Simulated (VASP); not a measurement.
Set up this calculation in VASP 6.6.1, as the native input.

```yaml
Task: single point
Functional: PBE
Potentials_or_basis: VASP PAW PBE potentials, release 64 (Si, C)
Cutoff: 600 eV
k_mesh: 10 × 10 × 3
Occupations: gaussian, width 0.01 eV
Spin: no spin polarisation
Dipole_correction: no
Further_INCAR_settings: ALGO = Normal; EDIFF = 1e-06; NBANDS = 26
```

The structure of SiC lies in POSCAR:

```
SiC
1.0
    3.0939615128      0.0000000290      0.0000000000
   -1.5469807815      2.6794492539      0.0000000000
    0.0000000000      0.0000000000     10.1287833594
Si C
4 4
Direct
    0.6666666666      0.3333333332      0.9378448601
    0.3333333334      0.6666666666      0.4378448600
    0.0000000000      0.0000000000      0.6879001300
    0.0000000000      0.0000000000      0.1879001300
    0.6666666666      0.3333333332      0.7498071200
    0.3333333334      0.6666666666      0.2498071200
    0.0000000000      0.0000000000      0.5004468900
    0.0000000000      0.0000000000      0.0004468900
```

These files were run (other wordings do the same):

INCAR

```
PREC = Accurate ; ENCUT = 600
EDIFF = 1E-6 ; ISMEAR = 0
SIGMA = 0.01 ; LREAL = F
LASPH = T ; NELM = 120
ALGO = Normal ; ISIF = 2
LWAVE = F ; LCHARG = T
GGA = PE ; LELF = T
LVHAR = T ; NBANDS = 26
GGA_COMPAT = F
```

KPOINTS

```
regular mesh
0
Gamma
  10 10 3
```

Potentials or basis: VASP PAW PBE potentials, release 64 (Si, C).

Command:

```console
$ cat potpaw_PBE.64/Si/POTCAR potpaw_PBE.64/C/POTCAR > POTCAR
$ mpirun -np 1 vasp_std > vasp.out
```

It gave:

```
Pressure               : -0.2 GPa
Band gap on the k mesh : 2.22 eV (least direct gap 3.34 eV)
```

It took 66 s on 1 thread of Intel(R) Xeon(R) Platinum 8259CL CPU @ 2.50GHz (Skylake/Cascade Lake) (shared host), peak memory 0.25 GiB.
